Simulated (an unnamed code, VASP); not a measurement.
# MgO in VASP and in the unnamed code

```
Mg O
1.0
     0.00000    2.10607    2.10607
     2.10607    0.00000    2.10607
     2.10607    2.10607    0.00000
Mg O
1 1
Direct
  0.00000 0.00000 0.00000
  0.50000 0.50000 0.50000
```

Alike in both runs: task single point; functional PBE; k mesh 8 × 8 × 8; occupations fermi-dirac, width 0.05 eV; no spin polarisation.

|  | VASP | unnamed code |
| --- | --- | --- |
| version | VASP 6.6.1 | unnamed code |
| potentials or method | VASP PAW PBE potentials, release 64 (Mg_sv, O) | PAW, plane waves, scalar-relativistic |
| plane-wave cutoff (eV) | 840 | 420 |
| valence electrons in the cell | 16 | 16 |

The unnamed code gave:

- gap on the k mesh at the Fermi level (eV): 4.74
- pressure (GPa): 4.7

Task: Which values does VASP return?

Result: gap on the k mesh at the Fermi level (eV): 4.74; pressure (GPa): 4.8.

Run times:

|  | VASP | unnamed code |
| --- | --- | --- |
| wall time | not given | 1.1 s |
| run on | 1 core | 2 threads |
| processor | AMD EPYC 7R43 (Zen 3) | Arm Neoverse V1 |
| launch command | `mpirun -np 1 vasp_std > vasp.out` | `dft run input.yaml --threads 2 --pin off --max-ram 5120MiB --backend cpu --events-out ev --progress --plain --runs-dir out` |

Each time is that of a single run on a host shared with other jobs, which can slow it. A run may also have computed things that aren't shown. The unnamed code was a development build. These times show the scale of the cost.
